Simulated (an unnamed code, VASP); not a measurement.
Two plane-wave programs on Au

Contents of POSCAR:

```
Au
1.0
    0.0000000000      1.9841350000      2.0455000000
    1.9841350000      0.0000000000      2.0455000000
    1.9841350000      1.9841350000      0.0000000000
Au
1
Direct
    0.0000000000      0.0000000000      0.0000000000
```

Contents of INCAR.step1:

```
SYSTEM = Au
PREC     = Accurate       ! precision mode
ENCUT    = 520            ! plane-wave cutoff, eV
ISMEAR   = 0              ! smearing method
SIGMA    = 0.15           ! smearing width, eV
LREAL    = .False.        ! projectors in reciprocal space
LASPH    = .True.         ! aspherical terms in the spheres
NELM     = 100            ! most SCF steps
NBANDS   = 12             ! bands
GGA      = PE             ! functional
ALGO     = Normal         ! electronic algorithm
EDIFF    = 1E-4           ! SCF threshold, eV
LWAVE    = .True.         ! write WAVECAR
LCHARG   = .False.        ! write CHGCAR
```

INCAR.step2

```
SYSTEM = Au
PREC     = Accurate       ! precision mode
ENCUT    = 520            ! plane-wave cutoff, eV
EDIFF    = 1E-7           ! SCF threshold, eV
ISMEAR   = 0              ! smearing method
SIGMA    = 0.15           ! smearing width, eV
LREAL    = .False.        ! projectors in reciprocal space
LASPH    = .True.         ! aspherical terms in the spheres
NELM     = 100            ! most SCF steps
ALGO     = Normal         ! electronic algorithm
ISIF     = 2              ! what is computed and relaxed
LWAVE    = .False.        ! write WAVECAR
LCHARG   = .True.         ! write CHGCAR
METAGGA  = R2SCAN         ! meta-GGA
LMIXTAU  = .True.       
LELF     = .True.         ! ELF
LVHAR    = .True.       
NBANDS   = 12             ! bands
ISTART   = 1
```

File KPOINTS:

```
Automatic mesh
0
Gamma
  20 20 20
  0 0 0
```

Input for the unnamed code:

```yaml
crystal:
  lattice:
    - [0.0, 1.984135, 2.0455]
    - [1.984135, 0.0, 2.0455]
    - [1.984135, 1.984135, 0.0]
  atoms:
    - { symbol: Au, position: [0.0, 0.0, 0.0] }
basis:
  ecutwfc: 500
kpoints:
  mp_grid: { grid: [20, 20, 20] }
hamiltonian:
  xc: r2scan
scf:
  occupations: { method: gaussian, width: 0.15 }
output:
  forces: true
  stress: true
  eigenvalues: true
```

Change from the starting cell: strain -0.030 along x and y, +0.000 along z, atoms carried along.

Alike in both runs: task single point; functional r2SCAN; k mesh 20 × 20 × 20; occupations gaussian, width 0.15 eV; no spin polarisation.

```csv
,VASP,unnamed code
version,VASP 6.6.1,unnamed code
potentials or method,"VASP PAW PBE potentials, release 64 (Au)","scalar-relativistic, plane waves, PAW"
plane-wave cutoff (eV),520,500
valence electrons in the cell,11,19
```

```csv
,VASP,unnamed code,unnamed code less VASP
gap on the k mesh at the Fermi level (eV),none,none,-
pressure (GPa),17.5,17.0,-0.52
"traceless stress, the component that is largest in VASP (GPa)",-0.93,-0.91,+0.020
```

VASP's potentials were made for PBE, not for r2SCAN. A gap of «none» marks a metal or a gap that the smearing closes. VASP's potentials hold 11 valence electrons a cell and the unnamed code's 19, so a difference there can come from the potentials and not from the codes.

Spin-orbit coupling is off throughout.

Cost of the runs:

|  | unnamed code | VASP |
| --- | --- | --- |
| wall time | 31 s | not given |
| run on | 1 thread | 1 core |
| processor | Intel Xeon at 2.5 GHz (Skylake/Cascade Lake) | Intel Xeon 8259CL |
| launch command | `dft run input.yaml --threads 1 --pin off --max-ram 2560MiB --backend cpu --events-out ev --progress --plain --runs-dir out` | `mpirun -np 1 vasp_std > vasp.out` |

Each time is that of a single run on a shared host, so it is rough. A time includes anything else that the run computed. The unnamed code was a development build.
